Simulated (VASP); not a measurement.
Write the native input for VASP 6.6.1 that does the following.

```yaml
Task: single point
Functional: PBE
Potentials_or_basis: VASP PAW PBE potentials, release 64 (Rb_sv, Ba_sv)
Cutoff: 500 eV
k_mesh: 1 × 1 × 1
Occupations: gaussian, width 0.1 eV
Spin: no spin polarisation
Dipole_correction: no
Further_INCAR_settings: ALGO = Normal; EDIFF = 1e-06; NBANDS = 26
```

The structure of Rb3Ba lies in POSCAR:

```
Rb3Ba
1.0
   -3.3714590000      3.3714590000      7.3713480000
    3.3714590000     -3.3714590000      7.3713480000
    3.3714590000      3.3714590000     -7.3713480000
Rb Ba
3 1
Direct
    0.7500000000      0.2500000000      0.5000000000
    0.2500000000      0.7500000000      0.5000000000
    0.5000000000      0.5000000000      0.0000000000
    0.0000000000      0.0000000000      0.0000000000
```

These files were run (other wordings do the same):

INCAR

```
SYSTEM = Rb3Ba
PREC = Accurate
ENCUT = 500
EDIFF = 1E-6
ISMEAR = 0
SIGMA = 0.1
LREAL = .False.
LASPH = .True.
NELM = 120
ALGO = Normal
ISIF = 2
LWAVE = .False.
LCHARG = .False.
GGA = PE
NBANDS = 26
GGA_COMPAT = .False.
```

KPOINTS

```
regular mesh
0
Gamma
  1 1 1
  0 0 0
```

Potentials or basis: VASP PAW PBE potentials, release 64 (Rb_sv, Ba_sv).

Run with:

```console
$ cat potpaw_PBE.64/Rb_sv/POTCAR potpaw_PBE.64/Ba_sv/POTCAR > POTCAR
$ mpirun -np 1 vasp_gam > vasp.out
```

Results of the run:

```
Pressure               : -1.4 GPa
Band gap on the k mesh : zero (an odd number of electrons rules out a gap without spin polarisation)
```

Caveat: the k points lie up to 1.02 Å⁻¹ apart, too coarse for converged energies and pressures of a metal; spin-orbit coupling is left out, which moves the levels of the heavy elements.

It took 40 s on 1 thread of Intel Xeon 8481C, on a shared host, peak memory 0.52 GiB.
